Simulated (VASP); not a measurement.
# AlNi3 (P6/mmm) in VASP: single point with PBE+U

Aim: the single point of AlNi3 with PBE+U.

Everything below comes from runs of VASP 6.6.1. Logs are shortened: lines on timing, memory, paths and dates and some standing lists are left out, and cuts for length are marked.

## Step 1: The cell of the first run

The structure is hexagonal, space group P6/mmm (No. 191). Conventional cell: a = 4.122 Å, b = 4.122 Å, c = 4.448 Å, α = 90.00°, β = 90.00°, γ = 120.00°. Al (site symmetry 6/mmm) has 8 Ni at 2.22 to 2.38 Å within 2.9 Å. Ni (site symmetry 6/mmm) has 2 Al at 2.22 Å within 2.9 Å. Within 3.1 Å of Ni (site symmetry -6m2) lie 3 Ni at 2.38 Å and 3 Al at 2.38 Å.

## Step 2: Single point, PBE+U

The input, INCAR:

```
SYSTEM = AlNi3
PREC = Accurate ; ENCUT = 600
EDIFF = 1E-6 ; ISMEAR = 0
SIGMA = 0.1 ; LREAL = .False.
LASPH = .True. ; NELM = 200
ALGO = Normal ; ISIF = 2
LWAVE = .False. ; LCHARG = .False.
LMAXMIX = 4 ; LDAU = .True.
LDAUTYPE = 2 ; LDAUL = -1 2
LDAUU = 0 1 ; LDAUJ = 0 0
LDAUPRINT = 1 ; GGA = PE
NBANDS = 24 ; GGA_COMPAT = .False.
```

The input, KPOINTS:

```
regular mesh
0
Gamma
  15 15 10
  0 0 0
```

The input, POSCAR:

```
AlNi3
1.0
    4.1220232029      0.0000000000      0.0000000000
   -2.0610116015      3.5697768087      0.0000000000
    0.0000000000      0.0000000000      4.4477555238
Al Ni
1 3
Direct
    0.0000000000      0.0000000000      0.0000000000
    0.0000000000      0.0000000000      0.5000000000
    0.3333333333      0.6666666667      0.0000000000
    0.6666666667      0.3333333333      0.0000000000
```

Potentials or basis: VASP PAW PBE potentials, release 64 (Al, Ni).

Started as:

```bash
$ cat potpaw_PBE.64/Al/POTCAR potpaw_PBE.64/Ni/POTCAR > POTCAR
$ mpirun -np 1 vasp_std > vasp.out
```

OUTCAR:

```text
SYSTEM = AlNi3
   PREC = Accurate
   ENCUT = 600
   EDIFF = 1E-6
   ISMEAR = 0
   LREAL = .False.
   LASPH = .True.
   NELM = 200
   ISIF = 2
   GGA = PE

 ion  position               nearest neighbor table
   1  0.000  0.000  0.000-   2 2.22   2 2.22   4 2.38   3 2.38   4 2.38   3 2.38   4 2.38   3 2.38

   2  0.000  0.000  0.500-   1 2.22   1 2.22
   3  0.333  0.667  0.000-   4 2.38   4 2.38   1 2.38   1 2.38   1 2.38   4 2.38
   4  0.667  0.333  0.000-   3 2.38   3 2.38   1 2.38   1 2.38   1 2.38   3 2.38

  LATTYP: Found a hexagonal cell.
 ALAT       =     4.1220232029
 C/A-ratio  =     1.0790224375

  Lattice vectors:

 A1 = (   4.1220232029,   0.0000000000,   0.0000000000)
 A2 = (  -2.0610116015,   3.5697768087,   0.0000000000)
 A3 = (   0.0000000000,   0.0000000000,   4.4477555238)

Analysis of symmetry for initial positions (statically):
=====================================================================
 Subroutine PRICEL returns:
 Original cell was already a primitive cell.

 Routine SETGRP: Setting up the symmetry group for a
 hexagonal supercell.

 Subroutine GETGRP returns: Found 24 space group operations
 (whereof 24 operations were pure point group operations)
 out of a pool of 24 trial point group operations.

The static configuration has the point symmetry D_6h.

Analysis of symmetry for dynamics (positions and initial velocities):
=====================================================================
 Subroutine PRICEL returns:
 Original cell was already a primitive cell.

 Routine SETGRP: Setting up the symmetry group for a
 hexagonal supercell.

 Subroutine GETGRP returns: Found 24 space group operations
 (whereof 24 operations were pure point group operations)
 out of a pool of 24 trial point group operations.

The dynamic configuration has the point symmetry D_6h.

 Subroutine INISYM returns: Found 24 space group operations
 (whereof 24 operations are pure point group operations),
 and found     1 'primitive' translations

[... 131 lines left out ...]
   LEPSILON=     F    determine dielectric tensor
   LRPA    =     F    only Hartree local field effects (RPA)
 non-spin polarized calculation
 Gauss-broadening in eV      SIGMA  =   0.10
  energy-cutoff  :      600.00
  volume of cell :       65.45
 maximum number of plane-waves:      2214
 NGX is ok and might be reduce to    36

atom =   2  type =  2  l = 2

 onsite density matrix

spin component  1
[... 83 lines left out ...]
  o =  0.8308  v =  0.9932  0.0000 -0.0000 -0.0000 -0.1166  0.0000  0.0000  0.0000  0.0000  0.0000      0.0000  0.0000  0.0000  0.0000  0.0000  0.0000  0.0000  0.0000  0.0000  0.0000
  o =  0.8308  v =  0.1166 -0.0000 -0.0000  0.0000  0.9932  0.0000  0.0000  0.0000  0.0000  0.0000      0.0000  0.0000  0.0000  0.0000  0.0000  0.0000  0.0000  0.0000  0.0000  0.0000
  o =  0.8308  v =  0.0000  0.0000  0.0000  0.0000  0.0000  0.9932  0.0000 -0.0000 -0.0000 -0.1166      0.0000  0.0000  0.0000  0.0000  0.0000  0.0000  0.0000  0.0000  0.0000  0.0000
  o =  0.8308  v =  0.0000  0.0000  0.0000  0.0000  0.0000  0.1166 -0.0000 -0.0000  0.0000  0.9932      0.0000  0.0000  0.0000  0.0000  0.0000  0.0000  0.0000  0.0000  0.0000  0.0000
  o =  0.8470  v = -0.0000  0.7092  0.0000  0.7050  0.0000  0.0000  0.0000  0.0000  0.0000  0.0000      0.0000  0.0000  0.0000  0.0000  0.0000  0.0000  0.0000  0.0000  0.0000  0.0000
  o =  0.8470  v =  0.0000  0.0000  0.0000  0.0000  0.0000 -0.0000  0.7092  0.0000  0.7050  0.0000      0.0000  0.0000  0.0000  0.0000  0.0000  0.0000  0.0000  0.0000  0.0000  0.0000
  o =  0.8470  v =  0.0000 -0.7050 -0.0000  0.7092 -0.0000  0.0000  0.0000  0.0000  0.0000  0.0000      0.0000  0.0000  0.0000  0.0000  0.0000  0.0000  0.0000  0.0000  0.0000  0.0000
  o =  0.8470  v =  0.0000  0.0000  0.0000  0.0000  0.0000  0.0000 -0.7050 -0.0000  0.7092 -0.0000      0.0000  0.0000  0.0000  0.0000  0.0000  0.0000  0.0000  0.0000  0.0000  0.0000
  o =  0.8958  v =  0.0000  0.0000  0.0000  0.0000  0.0000  0.0000 -0.0000  1.0000  0.0000 -0.0000      0.0000  0.0000  0.0000  0.0000  0.0000  0.0000  0.0000  0.0000  0.0000  0.0000
  o =  0.8958  v =  0.0000 -0.0000  1.0000  0.0000 -0.0000  0.0000  0.0000  0.0000  0.0000  0.0000      0.0000  0.0000  0.0000  0.0000  0.0000  0.0000  0.0000  0.0000  0.0000  0.0000

 number of electron      32.9999980 magnetization

 Free energy of the ion-electron system (eV)
  ---------------------------------------------------
  ext. energy  EPLUGINS =         0.00000000
  ---------------------------------------------------
  free energy    TOTEN  =       -15.67846554 eV

  energy without entropy =      -15.66311588  energy(sigma->0) =      -15.67079071

 E-fermi :   4.8912     XC(G=0): -10.4236

 val. band max:        4.8872627712   @ k =   0.4000   0.0000   0.2000
 cond. band min:       4.8917935430   @ k =   0.2667   0.2667   0.1000
 fundamental gap:      0.0045307718
 Fermi energy:         4.8912126107

 k-point     1 :       0.0000    0.0000    0.0000
  band No.  band energies     occupation
      1      -3.2786      2.00000
      2       2.0815      2.00000
      3       2.0815      2.00000
      4       2.6269      2.00000
      5       3.0531      2.00000
      6       3.0531      2.00000
[... 637 lines left out ...]
     23      12.0601      0.00000
     24      12.5593      0.00000

 [... further k-points ...]

------------------------ aborting loop because EDIFF is reached ----------------------------------------

  FORCE on cell =-STRESS in cart. coord.  units (eV):
  Direction    XX          YY          ZZ          XY          YZ          ZX
  --------------------------------------------------------------------------------------
  -------------------------------------------------------------------------------------
  Total       -0.3776124     -0.3776124     -0.1922282      0.0000000     -0.0000000      0.0000000
  in kB       -9.2440944     -9.2440944     -4.7058207      0.0000000     -0.0000000      0.0000000
  external PRESSURE =      -7.7313365 kB  Pullay stress =       0.0000000 kB

 VOLUME and BASIS-vectors are now :
 -----------------------------------------------------------------------------
  energy-cutoff  :      600.00
  volume of cell :       65.45
      direct lattice vectors                 reciprocal lattice vectors
     4.122023203  0.000000000  0.000000000     0.242599314  0.140064779  0.000000000
    -2.061011602  3.569776809  0.000000000     0.000000000  0.280129558  0.000000000
     0.000000000  0.000000000  4.447755524     0.000000000  0.000000000  0.224832501

 POSITION                                       TOTAL-FORCE (eV/Angst)
 -----------------------------------------------------------------------------------
      0.00000      0.00000      0.00000        -0.000000      0.000000      0.000000
      0.00000      0.00000      2.22388        -0.000000      0.000000      0.000000
     -0.00000      2.37985      0.00000         0.000000      0.000000     -0.000000
      2.06101      1.18993      0.00000         0.000000     -0.000000      0.000000
 -----------------------------------------------------------------------------------
    total drift:                                0.000000      0.000000      0.000000

  FREE ENERGIE OF THE ION-ELECTRON SYSTEM (eV)
  ---------------------------------------------------
  free  energy   TOTEN  =       -15.6784655376 eV

  energy  without entropy=      -15.6631158799  energy(sigma->0) =      -15.67079071
```

OSZICAR:

```text
N       E                     dE             d eps       ncg     rms          rms(c)
DAV:   1     0.199957588728E+03    0.19996E+03   -0.15505E+04  7776   0.176E+03
DAV:   2    -0.819972682055E+01   -0.20816E+03   -0.19784E+03  7824   0.317E+02
DAV:   3    -0.178379603792E+02   -0.96382E+01   -0.91265E+01  9368   0.944E+01
DAV:   4    -0.179906475825E+02   -0.15269E+00   -0.15258E+00  9112   0.103E+01
DAV:   5    -0.179964032028E+02   -0.57556E-02   -0.57555E-02 10304   0.188E+00    0.143E+01
DAV:   6    -0.200556213665E+02   -0.20592E+01   -0.32441E+01  8152   0.103E+02    0.193E+01
DAV:   7    -0.157153018484E+02    0.43403E+01   -0.12514E+01  9064   0.712E+01    0.449E+00
DAV:   8    -0.161441665263E+02   -0.42886E+00   -0.17960E+00 10312   0.398E+01    0.822E+00
DAV:   9    -0.156822474709E+02    0.46192E+00   -0.59131E-01  9408   0.280E+01    0.168E+00
DAV:  10    -0.156795784907E+02    0.26690E-02   -0.14033E-01  9352   0.463E+00    0.758E-01
DAV:  11    -0.156792040599E+02    0.37443E-03   -0.13917E-02  8888   0.297E+00    0.340E-01
DAV:  12    -0.156785214660E+02    0.68259E-03   -0.20876E-03 10592   0.139E+00    0.132E-01
DAV:  13    -0.156784564919E+02    0.64974E-04   -0.39557E-04  9608   0.438E-01    0.313E-02
DAV:  14    -0.156784826758E+02   -0.26184E-04   -0.85077E-05 11504   0.145E-01    0.494E-02
DAV:  15    -0.156784655055E+02    0.17170E-04   -0.33772E-05  9368   0.153E-01    0.667E-03
DAV:  16    -0.156784655376E+02   -0.32079E-07   -0.38873E-06  7752   0.195E-02
   1 F= -.15678466E+02 E0= -.15670791E+02  d E =-.153497E-01
```

stdout:

```text
POSCAR found type information on POSCAR AlNi
 POSCAR found :  2 types and       4 ions
 scaLAPACK will be used
 LDA part: xc-table for (Slater+PW92), standard interpolation
 POSCAR, INCAR and KPOINTS ok, starting setup
 FFT: planning ... GRIDC
 FFT: planning ... GRID_SOFT
 FFT: planning ... GRID
 WAVECAR not read
 entering main loop
```

Run time: 9.5 min. Hardware: 1 thread of Intel Xeon 8259CL, shared host; peak memory 0.4 GiB.

What came out:

| Quantity | Value |
| --- | --- |
| Free energy | -15.6785 eV |
| Pressure | -0.8 GPa |
| Band gap on the k mesh | zero (an odd number of electrons rules out a gap without spin polarisation) |

Eigenvalues of the final occupation matrices:
```tsv
site	spin	trace	eigenvalues
site 2 d	1	4.28	0.81 0.81 0.88 0.89 0.89
site 2 d	2	4.28	0.81 0.81 0.88 0.89 0.89
site 3 d	1	4.25	0.83 0.83 0.85 0.85 0.90
site 3 d	2	4.25	0.83 0.83 0.85 0.85 0.90
site 4 d	1	4.25	0.83 0.83 0.85 0.85 0.90
site 4 d	2	4.25	0.83 0.83 0.85 0.85 0.90
```

Caveat: U without spin polarisation on a metal has little footing; the U is typed as a test and isn't derived for this compound. Spin polarisation is off, so any magnetic state and its effect on volume and gap are missing.
